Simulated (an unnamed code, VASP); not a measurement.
## Two plane-wave programs on Al2TeP3

Contents of INCAR:

```
PREC = Accurate
ENCUT = 520
EDIFF = 1E-6
ISMEAR = 0
SIGMA = 0.1
LREAL = F
LASPH = T
NELM = 100
ALGO = Normal
ISIF = 2
LWAVE = F
LCHARG = T
GGA = PE
LELF = T
LVHAR = T
NBANDS = 22
```

KPOINTS

```
regular mesh
0
Gamma
  3 3 6
```

The input POSCAR:

```
Al2TeP3
1.0
    6.0352976400      0.0000000000      0.0000000000
   -3.0176488200      5.2267210700      0.0000000000
    0.0000000000      0.0000000000      3.5186575300
Al Te P
2 1 3
Direct
    0.3333333300      0.6666666700      0.0000000000
    0.6666666700      0.3333333300      0.0000000000
    0.0000000000      0.0000000000      0.0000000000
    0.5000000000      0.0000000000      0.5000000000
    0.5000000000      0.5000000000      0.5000000000
    0.0000000000      0.5000000000      0.5000000000
```

Input for the unnamed code:

```yaml
crystal:
  lattice:
    - [6.03529764, 0.0, 0.0]
    - [-3.01764882, 5.22672107, 0.0]
    - [0.0, 0.0, 3.51865753]
  atoms:
    - { symbol: Al, position: [0.33333333, 0.66666667, 0.0] }
    - { symbol: Al, position: [0.66666667, 0.33333333, 0.0] }
    - { symbol: Te, position: [0.0, 0.0, 0.0] }
    - { symbol: P, position: [0.5, 0.0, 0.5] }
    - { symbol: P, position: [0.5, 0.5, 0.5] }
    - { symbol: P, position: [0.0, 0.5, 0.5] }
basis:
  ecutwfc: 420
kpoints:
  mp_grid: { grid: [3, 3, 6] }
hamiltonian:
  xc: pbe
scf:
  occupations: { method: gaussian, width: 0.1 }
  lower_state_search: "off"
output:
  forces: true
  stress: true
  eigenvalues: true
```

Change from the starting cell: species swapped into the DyCo3B2 type (P6/mmm, No. 191).

Alike in both runs: task single point; functional PBE; k mesh 3 × 3 × 6; occupations gaussian, width 0.1 eV; no spin polarisation.

|  | VASP | unnamed code |
| --- | --- | --- |
| version | VASP 6.6.1 | unnamed code |
| potentials or method | VASP PAW PBE potentials, release 64 (Al, Te, P) | scalar-relativistic, plane waves, PAW |
| plane-wave cutoff (eV) | 520 | 420 |
| valence electrons in the cell | 27 | 37 |

|  | VASP | unnamed code | unnamed code less VASP |
| --- | --- | --- | --- |
| gap on the k mesh at the Fermi level (eV) | none | none | - |
| pressure (GPa) | 2.4 | 2.5 | +0.08 |
| traceless stress, the component that is largest in VASP (GPa) | 0.58 | 0.61 | +0.035 |

A gap of «none» marks a metal or a gap that the smearing closes. With one functional, cell and mesh, what is left measures potentials, basis and numerics. VASP's potentials hold 27 valence electrons a cell and the unnamed code's 37, so a difference there can come from the potentials and not from the codes.

The k mesh is coarse, so the values compare programs but aren't converged. Spin-orbit coupling is off throughout.

Cost of the runs:

- unnamed code: 1.9 s of wall time on 1 thread of an Intel Xeon Platinum 8488C (Sapphire Rapids), started by `dft run input.yaml --threads 1 --pin off --max-ram 2048MiB --backend cpu --events-out ev --progress --plain --runs-dir out`.

Each time is that of a single run on a host shared with other jobs, which can slow it. A run may also have computed things that aren't shown. The unnamed code was a development build.
